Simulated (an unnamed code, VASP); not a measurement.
**Two plane-wave programs on SiO2**

Contents of INCAR:

```
PREC     = Accurate       # precision mode
ENCUT    = 600            # plane-wave cutoff, eV
EDIFF    = 1E-6           # SCF threshold, eV
ISMEAR   = 0              # smearing method
SIGMA    = 0.01           # smearing width, eV
LREAL    = F              # projectors in reciprocal space
LASPH    = T              # aspherical terms in the spheres
NELM     = 100            # most SCF steps
ALGO     = Normal         # electronic algorithm
ISIF     = 3              # what is computed and relaxed
LWAVE    = F              # write WAVECAR
LCHARG   = F              # write CHGCAR
GGA      = PE             # functional
IBRION   = 2              # ionic algorithm
NSW      = 80             # ionic steps
EDIFFG   = -0.001         # ionic threshold
```

File KPOINTS:

```
Automatic mesh
0
Gamma
  6 6 4
```

File POSCAR:

```
SiO2
1.0
    4.3498007676     -2.5119771610      0.0095145719
    4.3498007676      2.5119771610      0.0095145719
   -0.0130712805      0.0000000000      5.5110323179
Si O
3 6
Direct
    0.5225941929      0.4774058071      0.5000000000
   -0.0003748832      0.5235664237      0.8333404474
    0.4764335763      1.0003748832      0.1666595526
    0.2546772432      0.5860055146      0.7049563086
    0.8400433557      0.4151877000      0.6283499204
    0.5848123000      0.1599566443      0.3716500796
    0.4139944854      0.7453227568      0.2950436914
    0.1591607828      0.2553517274      0.0380372212
    0.7446482726      0.8408392172      0.9619627788
```

Input for the unnamed code:

```yaml
crystal:
  lattice:
    - [4.3498007676, -2.511977161, 0.0095145719]
    - [4.3498007676, 2.511977161, 0.0095145719]
    - [-0.0130712805, 0.0, 5.5110323179]
  atoms:
    - { symbol: Si, position: [0.5225941929, 0.4774058071, 0.5] }
    - { symbol: Si, position: [-0.0003748832, 0.5235664237, 0.8333404474] }
    - { symbol: Si, position: [0.4764335763, 1.0003748832, 0.1666595526] }
    - { symbol: O, position: [0.2546772432, 0.5860055146, 0.7049563086] }
    - { symbol: O, position: [0.8400433557, 0.4151877, 0.6283499204] }
    - { symbol: O, position: [0.5848123, 0.1599566443, 0.3716500796] }
    - { symbol: O, position: [0.4139944854, 0.7453227568, 0.2950436914] }
    - { symbol: O, position: [0.1591607828, 0.2553517274, 0.0380372212] }
    - { symbol: O, position: [0.7446482726, 0.8408392172, 0.9619627788] }
basis:
  ecutwfc: 420
kpoints:
  mp_grid: { grid: [6, 6, 4] }
hamiltonian:
  xc: pbe
scf:
  occupations: { method: fixed }
output:
  forces: true
  stress: true
  eigenvalues: true
relax:
  adjacent_minimum: "off"
  f_tol: 0.001
  max_steps: 60
  cell: { stress_tol: 0.01 }
```

Alike in both runs: task relaxation of cell and atoms; functional PBE; k mesh 6 × 6 × 4; no spin polarisation.

```csv
,VASP,unnamed code
version,VASP 6.6.1,unnamed code
potentials or method,"VASP PAW PBE potentials, release 64 (Si, O), cutoff 600 eV","scalar-relativistic, plane waves, PAW"
occupations,"gaussian, width 0.01 eV",fixed
valence electrons in the cell,48,48
```

VASP gave:

```
gap on the k mesh at the Fermi level, each at its own relaxed structure (eV) : 5.69
relaxed volume (Å³/atom)                                                     : 13.34
relaxed cell length with the largest relative difference (Å)                 : 5.017
```

**Question.** Which values does the unnamed code return?

**Answer.** gap on the k mesh at the Fermi level, each at its own relaxed structure (eV): 5.68; relaxed volume (Å³/atom): 13.38; relaxed cell length with the largest relative difference (Å): 5.023.

Run times:

- unnamed code: 33 s of wall time on 1 thread of an Arm Neoverse V2, started by `dft run input.yaml --threads 1 --pin off --max-ram 2560MiB --backend cpu --events-out ev --progress --plain --runs-dir out`.

Each run was timed once on a shared host, so it is rough. The unnamed code's time covers its whole relaxation, of 2 steps. The unnamed code was a development build. These times show the scale of the cost.
